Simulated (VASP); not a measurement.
# SnSe (Imm2) in VASP: single point with r2SCAN

Aim: the single point of SnSe with r2SCAN.

All numbers are computed with VASP 6.6.1; they aren't measurements. Logs are shortened: lines on timing, memory, paths and dates and some standing lists are left out, and cuts for length are marked.

## 1. The cell of the first run

The structure is orthorhombic, space group Imm2 (No. 44). Conventional cell: a = 4.257 Å, b = 6.020 Å, c = 4.257 Å, α = 90.00°, β = 90.00°, γ = 90.00°. Sn (site symmetry mm2) has 6 Se at 2.87 to 3.15 Å within 3.8 Å. Se (site symmetry mm2) has 6 Sn at 2.87 to 3.15 Å within 3.8 Å.

## 2. Single point, r2SCAN (atom 1 (Sn) moved by (-0.200, +0.000) A along [1 1 0] and z)

The input, POSCAR:

```
SnSe
1.0
    0.0000000000      3.0100000000      3.0100000000
    3.0100000000      0.0000000000      3.0100000000
    3.0100000000      3.0100000000      0.0000000000
Sn Se
1 1
Direct
    0.0000000000      0.0000000000     -0.0469838393
    0.5000000000      0.5000000000      0.5000000000
```

The input, INCAR.step1:

```
ALGO = Normal
EDIFF = 1E-4
ENCUT = 520
GGA = PE
ISMEAR = 0
LASPH = True
LCHARG = False
LREAL = False
LWAVE = True
NBANDS = 17
NELM = 100
PREC = Accurate
SIGMA = 0.05
```

The input, INCAR.step2:

```
ALGO = Normal
EDIFF = 1E-6
ENCUT = 520
ISIF = 2
ISMEAR = 0
ISTART = 1
LASPH = True
LCHARG = True
LELF = True
LMIXTAU = True
LREAL = False
LVHAR = True
LWAVE = False
METAGGA = R2SCAN
NBANDS = 17
NELM = 100
PREC = Accurate
SIGMA = 0.05
```

The input, KPOINTS:

```
k-points
0
Gamma
  10 10 10
```

Potentials or basis: VASP PAW PBE potentials, release 64 (Sn_d, Se).

Command:

```bash
$ cat potpaw_PBE.64/Sn_d/POTCAR potpaw_PBE.64/Se/POTCAR > POTCAR
$ cp INCAR.step1 INCAR
$ mpirun -np 1 vasp_std > vasp.out
$ cp INCAR.step2 INCAR
$ mpirun -np 1 vasp_std > vasp.out
```

OUTCAR:

```text
EDIFF = 1E-6
   ENCUT = 520
   ISIF = 2
   ISMEAR = 0
   ISTART = 1
   LASPH = True
   LREAL = False
   METAGGA = R2SCAN
   NELM = 100
   PREC = Accurate

 ion  position               nearest neighbor table
   1  0.000  0.000  0.953-   2 2.87   2 2.87   2 3.02   2 3.02   2 3.15   2 3.15
   2  0.500  0.500  0.500-   1 2.87   1 2.87   1 3.02   1 3.02   1 3.15   1 3.15

  LATTYP: Found a face centered cubic cell.
 ALAT       =     6.0200000000

  Lattice vectors:

 A1 = (   0.0000000000,   3.0100000000,   3.0100000000)
 A2 = (   3.0100000000,   0.0000000000,   3.0100000000)
 A3 = (   3.0100000000,   3.0100000000,   0.0000000000)

Analysis of symmetry for initial positions (statically):
=====================================================================
 Subroutine PRICEL returns:
 Original cell was already a primitive cell.

 Routine SETGRP: Setting up the symmetry group for a
 face centered cubic supercell.

 Subroutine GETGRP returns: Found  4 space group operations
 (whereof  4 operations were pure point group operations)
 out of a pool of 48 trial point group operations.

The static configuration has the point symmetry C_2v.

Analysis of symmetry for dynamics (positions and initial velocities):
=====================================================================
 Subroutine PRICEL returns:
 Original cell was already a primitive cell.

 Routine SETGRP: Setting up the symmetry group for a
 face centered cubic supercell.

 Subroutine GETGRP returns: Found  4 space group operations
 (whereof  4 operations were pure point group operations)
 out of a pool of 48 trial point group operations.

The dynamic configuration has the point symmetry C_2v.

 Subroutine INISYM returns: Found  4 space group operations
 (whereof  4 operations are pure point group operations),
 and found     1 'primitive' translations

----------------------------------------------------------------------------------------

                                     Primitive cell

  volume of cell :      54.5418

  direct lattice vectors                    reciprocal lattice vectors
     0.000000000  3.010000000  3.010000000    -0.166112957  0.166112957  0.166112957
     3.010000000  0.000000000  3.010000000     0.166112957 -0.166112957  0.166112957
     3.010000000  3.010000000  0.000000000     0.166112957  0.166112957 -0.166112957

  length of vectors
[... 80 lines left out ...]
   ENCUT  =  520.0 eV  38.22 Ry    6.18 a.u.   7.91  7.91  7.91*2*pi/ulx,y,z
   NELM   =    100;   NELMIN=  2; NELMDL=  0     # of ELM steps
   EDIFF  = 0.1E-05   stopping-criterion for ELM
   LREAL  =      F    real-space projection
   EDIFFG = 0.1E-04   stopping-criterion for IOM
   NSW    =      0    number of steps for IOM
   IBRION =     -1    ionic relax: 0-MD 1-quasi-New 2-CG
   NFREE  =      0    steps in history (QN), initial steepest desc. (CG)
   ISIF   =      2    stress and relaxation
   ISYM   =      2    0-nonsym 1-usesym 2-fastsym
   POTIM  = 0.5000    time-step for ionic-motion
   TEBEG  =    0.0;   TEEND  =   0.0 temperature during run
   PSTRESS=    0.0 pullay stress
   NELECT =      20.0000    total number of electrons
   NUPDOWN=      -1.0000    fix difference up-down
   EMIN   =  10.00;   EMAX   =-10.00  energy-range for DOS
   EFERMI =   0.00;   METHOD = LEGACY
   ISMEAR =     0;   SIGMA  =   0.05  broadening in eV -4-tet -1-fermi 0-gaus
   EFERMI_NEDOS =   21; number of points for ismear=-14 and -15
   IALGO  =     38    algorithm
   IMIX   =      4    mixing-type and parameters
     AMIX     =   0.40;   BMIX     =  1.00
     AMIX_MAG =   1.60;   BMIX_MAG =  1.00
  volume/ion in A,a.u.               =      27.27       184.03
  Fermi-wavevector in a.u.,A,eV,Ry     =   1.171768  2.214321 18.681350  1.373040
  Thomas-Fermi vector in A             =   2.308207
   LORBIT       =      0    0 simple, 1 ext, 2 COOP (PROOUT), +10 PAW based schemes
   METAGGA = R2SCAN    functional components
   LHFCALC =     F    Hartree Fock is set to
   AEXX    =    0.0000 exact exchange contribution
   IVDW    =     0    specifies the selected vdW correction
   LEPSILON=     F    determine dielectric tensor
   LRPA    =     F    only Hartree local field effects (RPA)
 non-spin polarized calculation
 Gauss-broadening in eV      SIGMA  =   0.05
  energy-cutoff  :      520.00
  volume of cell :       54.54
 maximum number of plane-waves:      1479
   NGX = 15   NGY = 15   NGZ = 15

 number of electron      20.0000005 magnetization

 Free energy of the ion-electron system (eV)
  ---------------------------------------------------
  ext. energy  EPLUGINS =         0.00000000
  ---------------------------------------------------
  free energy    TOTEN  =       -39.87659710 eV

  energy without entropy =      -39.87659709  energy(sigma->0) =      -39.87659710

 E-fermi :   5.9390     XC(G=0): -10.1764

 val. band max:        5.7611947695   @ k =   0.5000   0.0000   0.0000
 cond. band min:       6.1172894902   @ k =   0.5000   0.0000   0.0000
 fundamental gap:      0.3560947207
 Fermi energy:         5.9390457967

 k-point     1 :       0.0000    0.0000    0.0000
  band No.  band energies     occupation
      1     -16.8079      2.00000
      2     -16.8041      2.00000
      3     -16.8029      2.00000
      4     -16.8021      2.00000
      5     -16.7971      2.00000
      6      -9.0620      2.00000
[... 457 lines left out ...]
      4     -16.7925      2.00000
      5     -16.7863      2.00000
      6      -8.2583      2.00000
[... 9 lines left out ...]
     16      15.4626      0.00000
     17      17.3182      0.00000

 [... further k-points ...]

------------------------ aborting loop because EDIFF is reached ----------------------------------------

  FORCE on cell =-STRESS in cart. coord.  units (eV):
  Direction    XX          YY          ZZ          XY          YZ          ZX
  --------------------------------------------------------------------------------------
  -------------------------------------------------------------------------------------
  Total        0.2549301      0.2549301      0.0889136      0.1156592      0.0000000      0.0000000
  in kB        7.4886262      7.4886262      2.6118555      3.3975143      0.0000000      0.0000000
  external PRESSURE =       5.8630360 kB  Pullay stress =       0.0000000 kB

 VOLUME and BASIS-vectors are now :
 -----------------------------------------------------------------------------
  energy-cutoff  :      520.00
  volume of cell :       54.54
      direct lattice vectors                 reciprocal lattice vectors
     0.000000000  3.010000000  3.010000000    -0.166112957  0.166112957  0.166112957
     3.010000000  0.000000000  3.010000000     0.166112957 -0.166112957  0.166112957
     3.010000000  3.010000000  0.000000000     0.166112957  0.166112957 -0.166112957

 POSITION                                       TOTAL-FORCE (eV/Angst)
 -----------------------------------------------------------------------------------
      2.86858      2.86858      0.00000         0.023453      0.023453      0.000000
      3.01000      3.01000      3.01000        -0.023453     -0.023453     -0.000000
 -----------------------------------------------------------------------------------
    total drift:                               -0.000657     -0.000657     -0.000024

  FREE ENERGIE OF THE ION-ELECTRON SYSTEM (eV)
  ---------------------------------------------------
  free  energy   TOTEN  =       -39.8765970953 eV

  energy  without entropy=      -39.8765970950  energy(sigma->0) =      -39.87659710
```

OUTCAR.step1:

```text
EDIFF = 1E-4
   ENCUT = 520
   GGA = PE
   ISMEAR = 0
   LASPH = True
[... 700 lines left out ...]
 -----------------------------------------------------------------------------------
      2.86858      2.86858      0.00000         0.080351      0.080351      0.000000
      3.01000      3.01000      3.01000        -0.080351     -0.080351      0.000000
 -----------------------------------------------------------------------------------
    total drift:                                0.000413      0.000413     -0.000000

  FREE ENERGIE OF THE ION-ELECTRON SYSTEM (eV)
  ---------------------------------------------------
  free  energy   TOTEN  =        -8.2064923730 eV

  energy  without entropy=       -8.2064923730  energy(sigma->0) =       -8.20649237
```

OSZICAR.step1:

```text
N       E                     dE             d eps       ncg     rms          rms(c)
DAV:   1     0.131748628109E+03    0.13175E+03   -0.94589E+03  5847   0.152E+03
DAV:   2     0.439019745791E+01   -0.12736E+03   -0.12328E+03  6232   0.349E+02
DAV:   3    -0.806584280606E+01   -0.12456E+02   -0.12347E+02  7101   0.942E+01
DAV:   4    -0.837636881723E+01   -0.31053E+00   -0.31025E+00  7114   0.157E+01
DAV:   5    -0.838488117082E+01   -0.85124E-02   -0.85120E-02  8546   0.255E+00    0.314E+00
DAV:   6    -0.820583707242E+01    0.17904E+00   -0.43687E-01  8395   0.382E+00    0.188E+00
DAV:   7    -0.820445987951E+01    0.13772E-02   -0.80000E-02  6780   0.127E+00    0.920E-01
DAV:   8    -0.820654456510E+01   -0.20847E-02   -0.83187E-03  7142   0.794E-01    0.977E-02
DAV:   9    -0.820642430378E+01    0.12026E-03   -0.12654E-03  7824   0.294E-01    0.542E-02
DAV:  10    -0.820649237296E+01   -0.68069E-04   -0.17945E-04  6869   0.767E-02
   1 F= -.82064924E+01 E0= -.82064924E+01  d E =-.570202E-12
```

Run time: 4.5 min. Hardware: 1 thread of Intel Xeon Platinum 8488C (Sapphire Rapids), shared host; peak memory 0.3 GiB.

What came out:

```
Free energy            : -39.8766 eV
Pressure               : 0.6 GPa
Largest force          : 0.033 eV/Å
Band gap on the k mesh : 0.36 eV
```

Forces on the atoms (eV/Å):
```
Sn   0.023  0.023  0.000
Se  -0.023 -0.023  0.000
```

Caveat: the cell differs from its parent crystal (atom 1 (Sn) moved by (-0.200, +0.000) A along [1 1 0] and z); semilocal functionals underestimate gaps, and a narrow one can read as zero; the PAW data sets were made with another functional, which shifts forces and pressure a little; spin-orbit coupling is left out, which moves the levels of the heavy elements.
